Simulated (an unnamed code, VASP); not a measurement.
Ca: VASP beside the unnamed code

The input POSCAR:

```
Ca
1.0
    6.2487752669      0.0000000000      0.0000000000
   -3.1243876334      5.4115981236      0.0000000000
    0.0000000000      0.0000000000      3.7135470387
Ca
3
Direct
    0.0000000000      0.0000000000      0.0000000000
    0.3333333333      0.6666666667      0.5000000000
    0.6666666667      0.3333333333      0.5000000000
```

File INCAR.step1:

```
SYSTEM = Ca
ALGO = Normal ; EDIFF = 1E-5
ENCUT = 550 ; GGA = PE
GGA_COMPAT = .False. ; ISMEAR = -1
LASPH = .True. ; LCHARG = .False.
LREAL = .False. ; LWAVE = .True.
NBANDS = 22 ; NELM = 120
PREC = Accurate ; SIGMA = 0.1
```

Contents of INCAR.step2:

```
SYSTEM = Ca
ALGO = Normal ; EDIFF = 1E-6
ENCUT = 550 ; GGA_COMPAT = .False.
ISIF = 2 ; ISMEAR = -1
ISTART = 1 ; LASPH = .True.
LCHARG = .False. ; LMIXTAU = .True.
LREAL = .False. ; LWAVE = .False.
METAGGA = R2SCAN ; NBANDS = 22
NELM = 120 ; PREC = Accurate
SIGMA = 0.1
```

KPOINTS

```
k-points
0
Gamma
  7 7 10
  0 0 0
```

Input for the unnamed code:

```yaml
crystal:
  lattice:
    - [6.2487752669, 0.0, 0.0]
    - [-3.1243876334, 5.4115981236, 0.0]
    - [0.0, 0.0, 3.7135470387]
  atoms:
    - { symbol: Ca, position: [0.0, 0.0, 0.0] }
    - { symbol: Ca, position: [0.3333333333, 0.6666666667, 0.5] }
    - { symbol: Ca, position: [0.6666666667, 0.3333333333, 0.5] }
hamiltonian:
  xc: r2scan
  pseudopotentials:
    kind: paw
    paw:
      Ca: "pseudopotentials/Ca.paw"
basis:
  ecutwfc: 500
  fft_grid_basis: typed
kpoints:
  mp_grid: { grid: [7, 7, 10], shift: [0, 0, 0] }
magnetization:
  spin_polarized: false
scf:
  occupations: { method: fermi_dirac, width: 0.1 }
  lower_state_search: "off"
output:
  stress: true
```

Alike in both runs: task single point; functional r2SCAN; k mesh 7 × 7 × 10; occupations fermi-dirac, width 0.1 eV; no spin polarisation.

|  | VASP | unnamed code |
| --- | --- | --- |
| version | VASP 6.6.1 | unnamed code |
| potentials or method | VASP PAW PBE potentials, release 64 (Ca_sv) | plane waves (500 eV) with PAW, scalar-relativistic |
| plane-wave cutoff (eV) | 550 | 500 |
| valence electrons in the cell | 30 | 30 |

|  | VASP | unnamed code | unnamed code less VASP |
| --- | --- | --- | --- |
| pressure (GPa) | 0.8 | 0.8 | -0.07 |

VASP's potentials were made for PBE, not for r2SCAN. With one functional, cell and mesh, what is left measures potentials, basis and numerics.

How long it took:

- unnamed code: 26 s of wall time on 1 thread of an Intel Xeon Platinum 8259CL (Skylake/Cascade Lake), started by `dft run input.yaml --threads 1 --pin off --max-ram 3584MiB --backend cpu --events-out ev --progress --plain --runs-dir out`.

Each time is that of a single run on a host shared with other jobs, which can slow it. A run may also have computed things that aren't shown. The unnamed code was a development build.
